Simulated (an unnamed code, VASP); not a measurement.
# Ta2Ru in VASP and in the unnamed code

File INCAR:

```
PREC     = Accurate       # precision mode
ENCUT    = 600            # plane-wave cutoff, eV
EDIFF    = 1E-6           # SCF threshold, eV
ISMEAR   = 0              # smearing method
SIGMA    = 0.1            # smearing width, eV
LREAL    = F              # projectors in reciprocal space
LASPH    = T              # aspherical terms in the spheres
NELM     = 60             # most SCF steps
ALGO     = Fast           # electronic algorithm
ISIF     = 3              # what is computed and relaxed
LWAVE    = F              # write WAVECAR
LCHARG   = F              # write CHGCAR
GGA      = PE             # functional
IBRION   = 2              # ionic algorithm
NSW      = 90             # ionic steps
EDIFFG   = -0.04          # ionic threshold
```

KPOINTS

```
Automatic mesh
0
Gamma
  6 4 4
```

POSCAR

```
Ta2Ru
1.0
    2.8604303973      0.0000000000      0.0000000000
    1.0143730514      5.3845572934      0.0000000000
    1.0038942039      1.3363924513      6.5337271468
Ta Ru
4 2
Direct
    0.5838095927      0.5832715319      0.6712995540
    0.0770856544      0.0781833128      0.6863265917
    0.4161904073      0.4167284681      0.3287004460
    0.9229143456      0.9218166872      0.3136734083
    0.2894440817      0.2632959837      0.0011326211
    0.7105559183      0.7367040163      0.9988673789
```

Input for the unnamed code:

```yaml
crystal:
  lattice:
    - [2.8604303973, 0.0, 0.0]
    - [1.0143730514, 5.3845572934, 0.0]
    - [1.0038942039, 1.3363924513, 6.5337271468]
  atoms:
    - { symbol: Ta, position: [0.5838095927, 0.5832715319, 0.671299554] }
    - { symbol: Ta, position: [0.0770856544, 0.0781833128, 0.6863265917] }
    - { symbol: Ta, position: [0.4161904073, 0.4167284681, 0.328700446] }
    - { symbol: Ta, position: [0.9229143456, 0.9218166872, 0.3136734083] }
    - { symbol: Ru, position: [0.2894440817, 0.2632959837, 0.0011326211] }
    - { symbol: Ru, position: [0.7105559183, 0.7367040163, 0.9988673789] }
basis:
  ecutwfc: 420
kpoints:
  mp_grid: { grid: [6, 4, 4] }
hamiltonian:
  xc: pbe
scf:
  occupations: { method: gaussian, width: 0.1 }
  lower_state_search: "off"
output:
  forces: true
  stress: true
  eigenvalues: true
relax:
  adjacent_minimum: "off"
  f_tol: 0.04
  max_steps: 70
  cell: { stress_tol: 0.4 }
```

Change from the starting cell: the structure that the rattled cell fell into.

Alike in both runs: task relaxation of cell and atoms; functional PBE; k mesh 6 × 4 × 4; occupations gaussian, width 0.1 eV; no spin polarisation.

|  | VASP | unnamed code |
| --- | --- | --- |
| version | VASP 6.6.1 | unnamed code |
| potentials or method | VASP PAW PBE potentials, release 64 (Ta_pv, Ru_pv) | scalar-relativistic, plane waves, PAW |
| plane-wave cutoff (eV) | 600 | 420 |
| valence electrons in the cell | 72 | 84 |

|  | VASP | unnamed code | unnamed code less VASP |
| --- | --- | --- | --- |
| gap on the k mesh at the Fermi level, each at its own relaxed structure (eV) | none | none | - |
| relaxed volume (Å³/atom) | 16.75 | 16.78 | +0.026 |
| relaxed length of the cell vector where the two differ most in proportion (Å) | 2.854 | 2.858 | +0.0036 |

A gap of «none» marks a metal or a gap that the smearing closes. VASP's potentials hold 72 valence electrons a cell and the unnamed code's 84, so a difference there can come from the potentials and not from the codes.

The k mesh is coarse, so the values compare programs but aren't converged. Spin-orbit coupling is off throughout.

How long it took:

- unnamed code: 111 s of wall time on 1 thread of an Intel Xeon at 2.5 GHz (Skylake/Cascade Lake), started by `dft run input.yaml --threads 1 --pin off --max-ram 2560MiB --backend cpu --events-out ev --progress --plain --runs-dir out`.

Each time is that of a single run on a shared host, so it is rough. The unnamed code's time covers its whole relaxation, of 4 steps. The unnamed code was a development build. These times show the scale of the cost.
